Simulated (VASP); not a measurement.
# Si2W (P6_222) in VASP: single point with PBEsol

Aim: the single point of Si2W with PBEsol.

Program: VASP 6.6.1. These are calculated values, not measurements. Logs are shortened: lines on timing, memory, paths and dates and some standing lists are left out, and cuts for length are marked.

## (1) The cell of the first run

Symmetry: P6_222, No. 180, hexagonal system. Conventional cell: a = 4.617 Å, b = 4.617 Å, c = 6.653 Å, α = 90.00°, β = 90.00°, γ = 120.00°. W (site symmetry 222) has 10 Si at 2.59 to 2.69 Å and 4 W at 3.20 Å within 3.4 Å. Si (site symmetry 2) has 9 Si at 2.57 to 3.23 Å and 5 W at 2.59 to 2.69 Å within 3.4 Å.

## (2) Single point, PBEsol

Contents of POSCAR:

```
Si2W
1.0
    4.6168523821      0.0000000000      0.0000000000
   -2.3084261911      3.9983114484      0.0000000000
    0.0000000000      0.0000000000      6.6532220000
W Si
3 6
Direct
    0.5000000000      0.0000000000      0.5000000000
    0.5000000000      0.5000000000      0.8333333333
    0.0000000000      0.5000000000      0.1666666667
    0.3272520000      0.1636260000      0.1666666667
    0.8363740000      0.1636260000      0.8333333333
    0.1636260000      0.3272520000      0.5000000000
    0.6727480000      0.8363740000      0.1666666667
    0.1636260000      0.8363740000      0.8333333333
    0.8363740000      0.6727480000      0.5000000000
```

Contents of INCAR.step1:

```
SYSTEM = Si2W
ALGO     = Normal         ! electronic algorithm
EDIFF    = 1E-7           ! SCF threshold, eV
ENCUT    = 520            ! plane-wave cutoff, eV
GGA      = PS             ! functional
ISIF     = 2              ! what is computed and relaxed
ISMEAR   = -1             ! smearing method
LASPH    = .TRUE.         ! aspherical terms in the spheres
LCHARG   = .TRUE.         ! write CHGCAR
LMAXMIX  = 4              ! l up to which the mixer works
LREAL    = .FALSE.        ! projectors in reciprocal space
LWAVE    = .FALSE.        ! write WAVECAR
NBANDS   = 43             ! bands
NELM     = 60             ! most SCF steps
PREC     = Accurate       ! precision mode
SIGMA    = 0.05           ! smearing width, eV
```

Contents of KPOINTS.step1:

```
k-points
0
G
  7 7 4
  0 0 0
```

Contents of INCAR.step2:

```
SYSTEM = Si2W
ALGO     = Normal         ! electronic algorithm
EDIFF    = 1E-7           ! SCF threshold, eV
ENCUT    = 520            ! plane-wave cutoff, eV
GGA      = PS             ! functional
ICHARG   = 11             ! starting density
ISIF     = 2              ! what is computed and relaxed
ISMEAR   = -5             ! smearing method
LASPH    = .TRUE.         ! aspherical terms in the spheres
LCHARG   = .FALSE.        ! write CHGCAR
LMAXMIX  = 4              ! l up to which the mixer works
LORBIT   = 11             ! projections on sites
LREAL    = .FALSE.        ! projectors in reciprocal space
LWAVE    = .FALSE.        ! write WAVECAR
NEDOS    = 1001           ! points of the DOS
NELM     = 60             ! most SCF steps
PREC     = Accurate       ! precision mode
SIGMA    = 0.05           ! smearing width, eV
```

Contents of KPOINTS.step2:

```
k-points
0
G
  11 11 6
  0 0 0
```

Potentials or basis: VASP PAW PBE potentials, release 64 (W_sv, Si).

Command:

```sh
$ cat potpaw_PBE.64/W_sv/POTCAR potpaw_PBE.64/Si/POTCAR > POTCAR
$ cp INCAR.step1 INCAR
$ cp KPOINTS.step1 KPOINTS
$ mpirun -np 1 vasp_std > vasp.out
$ cp INCAR.step2 INCAR
$ cp KPOINTS.step2 KPOINTS
$ mpirun -np 1 vasp_std > vasp.out
```

OUTCAR:

```text
SYSTEM = Si2W
   EDIFF = 1E-7
   ENCUT = 520
   GGA = PS
   ICHARG = 11
   ISIF = 2
   ISMEAR = -5
   LASPH = .TRUE.
   LORBIT = 11
   LREAL = .FALSE.
   NELM = 60
   PREC = Accurate

 ion  position               nearest neighbor table
   1  0.500  0.000  0.500-   5 2.59   8 2.59   7 2.59   4 2.59   6 2.65   9 2.65   9 2.65   6 2.65
                             6 2.69   9 2.69   3 3.20   3 3.20   2 3.20   2 3.20
   2  0.500  0.500  0.833-   6 2.59   9 2.59   7 2.59   4 2.59   8 2.65   5 2.65   8 2.65   5 2.65
                             8 2.69   5 2.69   1 3.20   1 3.20   3 3.20   3 3.20
   3  0.000  0.500  0.167-   6 2.59   9 2.59   8 2.59   5 2.59   4 2.65   7 2.65   7 2.65   4 2.65
                             7 2.69   4 2.69   1 3.20   1 3.20   2 3.20   2 3.20
   4  0.327  0.164  0.167-   6 2.57   8 2.57   1 2.59   2 2.59   7 2.62   3 2.65   3 2.65   3 2.69
                             7 2.69   7 2.69
   5  0.836  0.164  0.833-   6 2.57   7 2.57   1 2.59   3 2.59   8 2.62   2 2.65   2 2.65   2 2.69
                             8 2.69   8 2.69
   6  0.164  0.327  0.500-   5 2.57   4 2.57   2 2.59   3 2.59   9 2.62   1 2.65   1 2.65   1 2.69
                             9 2.69   9 2.69
   7  0.673  0.836  0.167-   9 2.57   5 2.57   1 2.59   2 2.59   4 2.62   3 2.65   3 2.65   3 2.69
                             4 2.69   4 2.69
   8  0.164  0.836  0.833-   9 2.57   4 2.57   1 2.59   3 2.59   5 2.62   2 2.65   2 2.65   2 2.69
                             5 2.69   5 2.69
   9  0.836  0.673  0.500-   8 2.57   7 2.57   2 2.59   3 2.59   6 2.62   1 2.65   1 2.65   1 2.69
                             6 2.69   6 2.69

  LATTYP: Found a hexagonal cell.
 ALAT       =     4.6168523821
 C/A-ratio  =     1.4410731488

  Lattice vectors:

 A1 = (   4.6168523821,   0.0000000000,   0.0000000000)
 A2 = (  -2.3084261911,   3.9983114484,   0.0000000000)
 A3 = (   0.0000000000,   0.0000000000,   6.6532220000)

Analysis of symmetry for initial positions (statically):
=====================================================================
 Subroutine PRICEL returns:
 Original cell was already a primitive cell.

 Routine SETGRP: Setting up the symmetry group for a
 hexagonal supercell.

 Subroutine GETGRP returns: Found 12 space group operations
 (whereof  4 operations were pure point group operations)
 out of a pool of 24 trial point group operations.

The static configuration has the point symmetry D_2 .
 The point group associated with its full space group is D_6 .

Analysis of symmetry for dynamics (positions and initial velocities):
=====================================================================
 Subroutine PRICEL returns:
 Original cell was already a primitive cell.

 Routine SETGRP: Setting up the symmetry group for a
 hexagonal supercell.

 Subroutine GETGRP returns: Found 12 space group operations
 (whereof  4 operations were pure point group operations)
 out of a pool of 24 trial point group operations.

The dynamic configuration has the point symmetry D_2 .
 The point group associated with its full space group is D_6 .

 Subroutine INISYM returns: Found 12 space group operations
 (whereof  4 operations are pure point group operations),
 and found     1 'primitive' translations

----------------------------------------------------------------------------------------

                                     Primitive cell

  volume of cell :     122.8159

  direct lattice vectors                    reciprocal lattice vectors
     4.616852382  0.000000000  0.000000000     0.216597785  0.125052790  0.000000000
    -2.308426191  3.998311448  0.000000000     0.000000000  0.250105579  0.000000000
     0.000000000  0.000000000  6.653222000     0.000000000  0.000000000  0.150303116

  length of vectors
     4.616852382  4.616852382  6.653222000     0.250105579  0.250105579  0.150303116

  position of ions in fractional coordinates (direct lattice)
     0.500000000  0.000000000  0.500000000
     0.500000000  0.500000000  0.833333333
     0.000000000  0.500000000  0.166666667
     0.327252000  0.163626000  0.166666667
     0.836374000  0.163626000  0.833333333
     0.163626000  0.327252000  0.500000000
     0.672748000  0.836374000  0.166666667
     0.163626000  0.836374000  0.833333333
     0.836374000  0.672748000  0.500000000

  ion indices of the primitive-cell ions
   primitive index   ion index
                 1           1
[... 33 lines left out ...]
 ===========================================

 Found     64 irreducible k-points:

 Following reciprocal coordinates:
            Coordinates               Weight
  0.000000  0.000000  0.000000      1.000000
  0.090909  0.000000  0.000000      6.000000
  0.181818  0.000000  0.000000      6.000000
  0.272727  0.000000  0.000000      6.000000
  0.363636  0.000000  0.000000      6.000000
  0.454545  0.000000  0.000000      6.000000
[... 16 lines left out ...]
  0.090909  0.090909  0.166667     12.000000
  0.181818  0.090909  0.166667     24.000000
 [... further k-points ...]
   k-points           NKPTS =     64   k-points in BZ     NKDIM =     64   number of bands    NBANDS=     39
   number of dos      NEDOS =   1001   number of ions     NIONS =      9
   total plane-waves  NPLWV =  64800
   dimension x,y,z NGX =    36 NGY =   36 NGZ =   50
   dimension x,y,z NGXF=    72 NGYF=   72 NGZF=  100
   ions per type =               3   6
   NGX,Y,Z   is equivalent  to a cutoff of  12.96, 12.96, 12.49 a.u.
   NGXF,Y,Z  is equivalent  to a cutoff of  25.93, 25.93, 24.99 a.u.
 SYSTEM =  Si2W
   PREC   = accura    normal or accurate (medium, high low for compatibility)
   ISTART =      0    job   : 0-new  1-cont  2-samecut
   ICHARG =     11    charge: 1-file 2-atom 10-const
   ISPIN  =      1    spin polarized calculation?
   LNONCOLLINEAR =      F non collinear calculations
   LSORBIT =      F    spin-orbit coupling
   LASPH  =      T    aspherical Exc in radial PAW
   ENCUT  =  520.0 eV  38.22 Ry    6.18 a.u.   8.58  8.58 12.37*2*pi/ulx,y,z
   NELM   =     60;   NELMIN=  2; NELMDL=  0     # of ELM steps
   EDIFF  = 0.1E-06   stopping-criterion for ELM
   LREAL  =      F    real-space projection
   EDIFFG = 0.1E-05   stopping-criterion for IOM
   NSW    =      0    number of steps for IOM
   IBRION =     -1    ionic relax: 0-MD 1-quasi-New 2-CG
   NFREE  =      0    steps in history (QN), initial steepest desc. (CG)
   ISIF   =      2    stress and relaxation
   ISYM   =      2    0-nonsym 1-usesym 2-fastsym
   POTIM  = 0.5000    time-step for ionic-motion
   TEBEG  =    0.0;   TEEND  =   0.0 temperature during run
   PSTRESS=    0.0 pullay stress
   NELECT =      66.0000    total number of electrons
   NUPDOWN=      -1.0000    fix difference up-down
   EMIN   =  10.00;   EMAX   =-10.00  energy-range for DOS
   EFERMI =   0.00;   METHOD = LEGACY
   ISMEAR =    -5;   SIGMA  =   0.05  broadening in eV -4-tet -1-fermi 0-gaus
   EFERMI_NEDOS =   21; number of points for ismear=-14 and -15
   IALGO  =     38    algorithm
   IMIX   =      4    mixing-type and parameters
     AMIX     =   0.40;   BMIX     =  1.00
     AMIX_MAG =   1.60;   BMIX_MAG =  1.00
  volume/ion in A,a.u.               =      13.65        92.09
  Fermi-wavevector in a.u.,A,eV,Ry     =   1.330979  2.515186 24.102797  1.771506
  Thomas-Fermi vector in A             =   2.460025
   LORBIT       =     11    0 simple, 1 ext, 2 COOP (PROOUT), +10 PAW based schemes
   GGA     = PS    functional components
   LHFCALC =     F    Hartree Fock is set to
   AEXX    =    0.0000 exact exchange contribution
   IVDW    =     0    specifies the selected vdW correction
   LEPSILON=     F    determine dielectric tensor
   LRPA    =     F    only Hartree local field effects (RPA)
 non-spin polarized calculation
 Fermi weights with tetrahedron method with Bloechl corrections
  energy-cutoff  :      520.00
  volume of cell :      122.82
 maximum number of plane-waves:      3343
 NGX is ok and might be reduce to    36

 number of electron      66.0000007 magnetization

 Free energy of the ion-electron system (eV)
  ---------------------------------------------------
  ext. energy  EPLUGINS =         0.00000000
  ---------------------------------------------------
  free energy    TOTEN  =       -79.26646891 eV

  energy without entropy =      -79.26646891  energy(sigma->0) =      -79.26646891

 E-fermi :  12.2355     XC(G=0): -12.5463

 val. band max:       12.2289706514   @ k =   0.4545   0.0000   0.5000
 cond. band min:      12.3237350590   @ k =   0.4545   0.0000   0.0000
 fundamental gap:      0.0947644076
 Fermi energy:        12.2355487872

 k-point     1 :       0.0000    0.0000    0.0000
  band No.  band energies     occupation
      1     -62.0391      2.00000
      2     -62.0273      2.00000
      3     -62.0272      2.00000
      4     -26.4037      2.00000
      5     -26.4003      2.00000
      6     -26.4002      2.00000
[... 997 lines left out ...]
     38      14.0656      0.00000
     39      14.4155      0.00000

 [... further k-points ...]

------------------------ aborting loop because EDIFF is reached ----------------------------------------

  FORCE on cell =-STRESS in cart. coord.  units (eV):
  Direction    XX          YY          ZZ          XY          YZ          ZX
  --------------------------------------------------------------------------------------
  -------------------------------------------------------------------------------------
  Total       -4.0704615     -4.0704615     -4.0960823      0.0000000      0.0000000     -0.0000000
  in kB      -53.1006227    -53.1006227    -53.4348551      0.0000000      0.0000000     -0.0000000
  external PRESSURE =     -53.2120335 kB  Pullay stress =       0.0000000 kB

 VOLUME and BASIS-vectors are now :
 -----------------------------------------------------------------------------
  energy-cutoff  :      520.00
  volume of cell :      122.82
      direct lattice vectors                 reciprocal lattice vectors
     4.616852382  0.000000000  0.000000000     0.216597785  0.125052790  0.000000000
    -2.308426191  3.998311448  0.000000000     0.000000000  0.250105579  0.000000000
     0.000000000  0.000000000  6.653222000     0.000000000  0.000000000  0.150303116

 POSITION                                       TOTAL-FORCE (eV/Angst)
 -----------------------------------------------------------------------------------
      2.30843      0.00000      3.32661        -0.000000     -0.000000     -0.000000
      1.15421      1.99916      5.54435        -0.000000     -0.000000      0.000000
     -1.15421      1.99916      1.10887        -0.000000     -0.000000      0.000000
      1.13316      0.65423      1.10887         0.031387      0.018121     -0.000000
      3.48370      0.65423      5.54435        -0.031387      0.018121     -0.000000
     -0.00000      1.30846      3.32661        -0.000000      0.036243     -0.000000
      1.17527      3.34408      1.10887        -0.031387     -0.018121     -0.000000
     -1.17527      3.34408      5.54435         0.031387     -0.018121     -0.000000
      2.30843      2.68986      3.32661         0.000000     -0.036243     -0.000000
 -----------------------------------------------------------------------------------
    total drift:                               -0.000000     -0.000000      0.000000

  FREE ENERGIE OF THE ION-ELECTRON SYSTEM (eV)
  ---------------------------------------------------
  free  energy   TOTEN  =       -79.2664689098 eV

  energy  without entropy=      -79.2664689098  energy(sigma->0) =      -79.26646891

 total charge

# of ion       s       p       d       tot
------------------------------------------
    1        2.298   6.288   3.620  12.206
    2        2.298   6.288   3.620  12.206
    3        2.298   6.288   3.620  12.206
    4        0.735   0.876   0.000   1.611
    5        0.735   0.876   0.000   1.611
    6        0.735   0.876   0.000   1.611
    7        0.735   0.876   0.000   1.611
    8        0.735   0.876   0.000   1.611
    9        0.735   0.876   0.000   1.611
--------------------------------------------------
tot         11.304  24.118  10.861  46.283
```

Run time: 2.7 min. Hardware: 1 thread of Intel Xeon 6975P-C (Granite Rapids), shared host; peak memory 0.39 GiB.

Results:

```yaml
Valence_electrons_inside_the_program's_atomic_spheres: W 12.21; Si 1.61
```

Caveat: the PAW data sets were made with another functional, which shifts forces and pressure a little; spin-orbit coupling is left out, which moves the levels of the heavy elements.
